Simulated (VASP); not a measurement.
Here is a VASP 6.6.1 calculation.

The input INCAR:

```
ALGO = Normal ; EDIFF = 1E-6
ENCUT = 600 ; GGA = PE
GGA_COMPAT = F ; ISIF = 2
ISMEAR = 0 ; LASPH = T
LCHARG = T ; LELF = T
LREAL = F ; LVHAR = T
LWAVE = F ; NBANDS = 36
NELM = 120 ; PREC = Accurate
SIGMA = 0.15
```

Contents of KPOINTS:

```
k-points
0
Gamma
  4 4 4
```

Contents of POSCAR:

```
In3PN2
1.0
   -1.6819816865      2.6241779925      5.4445999123
    1.6819816865     -2.6241779925      5.4445999123
    1.6819816865      2.6241779925     -5.4445999123
In P N
3 1 2
Direct
    0.0000000000      0.0000000000      0.0000000000
    0.6965997194      0.6965997194      0.0000000000
    0.3034002806      0.3034002806      0.0000000000
    0.5000000000      0.0000000000      0.5000000000
    0.1665341997      0.6665341997      0.5000000000
    0.8334658003      0.3334658003      0.5000000000
```

Potentials or basis: VASP PAW PBE potentials, release 64 (In_d, P, N).

Run with:

```bash
$ cat potpaw_PBE.64/In_d/POTCAR potpaw_PBE.64/P/POTCAR potpaw_PBE.64/N/POTCAR > POTCAR
$ mpirun -np 1 vasp_std > vasp.out
```

Question: What does it give for the largest force?

Answer: 0.020 eV/Å.

Question: Predict the pressure.

Answer: -0.1 GPa.

Question: Predict the band gap on the k mesh.

Answer: Zero (bands 27 and 28 overlap by 2.12 eV).

Forces on the atoms (eV/Å):
```
In   0.000  0.000  0.000
In   0.000  0.000 -0.020
In   0.000  0.000  0.020
P    0.000  0.000  0.000
N    0.000  0.000 -0.019
N    0.000  0.000  0.019
```

Caveat: the k points lie up to 0.49 Å⁻¹ apart, too coarse for converged energies and pressures of a metal; spin-orbit coupling is left out, which moves the levels of the heavy elements.

Cost: the PBE single point behind this (6 atoms in its input) took 3.5 min (wall time) on one MPI rank of Intel Xeon 8481C. The host was shared with other jobs.
